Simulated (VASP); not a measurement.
Here is a VASP 6.6.1 calculation.

Contents of INCAR:

```
ALGO = Normal ; EDIFF = 1E-7
ENCUT = 520 ; GGA = PE
ISIF = 2 ; ISMEAR = 0
LASPH = True ; LCHARG = False
LREAL = False ; LWAVE = False
NBANDS = 35 ; NELM = 60
PREC = Accurate ; SIGMA = 0.05
```

KPOINTS

```
k-points
0
Gamma
  6 6 8
```

POSCAR

```
SnO2
1.0
    4.9239654896     -0.0347625180     -0.0842565201
   -0.0347625180      4.7813412939     -0.1234993782
   -0.0565117067     -0.0828322915      3.2700265711
Sn O
2 4
Direct
    0.0076830809      0.0168612823      0.0056426586
    0.5000331334      0.5105579917      0.5034610990
    0.3245478624      0.2798225462     -0.0116093884
    0.1763751458      0.8094190694      0.5131774780
    0.6909837710      0.6742914105     -0.0006569141
    0.8003770065      0.2090476999      0.4899850670
```

Potentials or basis: VASP PAW PBE potentials, release 64 (Sn_d, O).

Launch:

```sh
$ cat potpaw_PBE.64/Sn_d/POTCAR potpaw_PBE.64/O/POTCAR > POTCAR
$ mpirun -np 1 vasp_std > vasp.out
```

(1) What does it give for the pressure?

(2) What does it give for the band gap on the k mesh?

(3) Estimate the largest force.

## Answers

(1) -0.6 GPa.

(2) 0.55 eV.

(3) 1.985 eV/Å.

Caveat: the cell differs from its parent crystal (atoms moved at random and the cell strained at random); semilocal functionals underestimate gaps, and a narrow one can read as zero; spin-orbit coupling is left out, which moves the levels of the heavy elements; forces of over 1 eV/Å act on the atoms, so gaps and moduli don't describe the material at rest.

The PBE single point behind this (6 atoms in its input) needed 4 min on one MPI rank of Intel Xeon Platinum 8488C (Sapphire Rapids). The host was shared with other jobs, which can slow a run.
